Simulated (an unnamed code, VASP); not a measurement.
**Two plane-wave programs on Fe3Ge**

```
Fe Ge
1.0
     3.66050    0.00000    0.00000
     0.00000    3.66050    0.00000
     0.00000    0.00000    3.66050
Fe Ge
3 1
Direct
  0.00000 0.50000 0.50000
  0.50000 0.50000 0.00000
  0.50000 0.00000 0.50000
  0.00000 0.00000 0.00000
```

Alike in both runs: task single point; functional PBEsol; k mesh 6 × 6 × 6; occupations gaussian, width 0.1 eV; collinear spin.

```csv
,VASP,unnamed code
version,VASP 6.6.1,unnamed code
potentials or method,"VASP PAW PBE potentials, release 64 (Fe, Ge_d)","scalar-relativistic, plane waves, PAW"
plane-wave cutoff (eV),600,420
valence electrons in the cell,38,62
```

The unnamed code gave:

```
gap on the k mesh at the Fermi level (eV)                     : none
pressure (GPa)                                                : -11.4
net moment per atom (μB)                                      : 1.61
size of the moment on the site where the two differ most (μB) : 0.12
```

Problem. Estimate VASP's values.

Solution. gap on the k mesh at the Fermi level (eV): none; pressure (GPa): -11.2; net moment per atom (μB): 1.61; size of the moment on the site where the two differ most (μB): 0.14.

VASP's potentials were made for PBE, not for PBEsol. Site moments also hang on the region over which each program counts them. A gap of «none» marks a metal or a gap that the smearing closes. VASP's potentials hold 38 valence electrons a cell and the unnamed code's 62, so a difference there can come from the potentials and not from the codes.

Time and hardware:

- unnamed code: 8.1 s of wall time on 1 thread of an Arm Neoverse V2, started by `dft run input.yaml --threads 1 --pin off --max-ram 2560MiB --backend cpu --events-out ev --progress --plain --runs-dir out`.

Each time is that of a single run on a host shared with other jobs, which can slow it. A run may also have computed things that aren't shown. The unnamed code was a development build. These times show the scale of the cost.
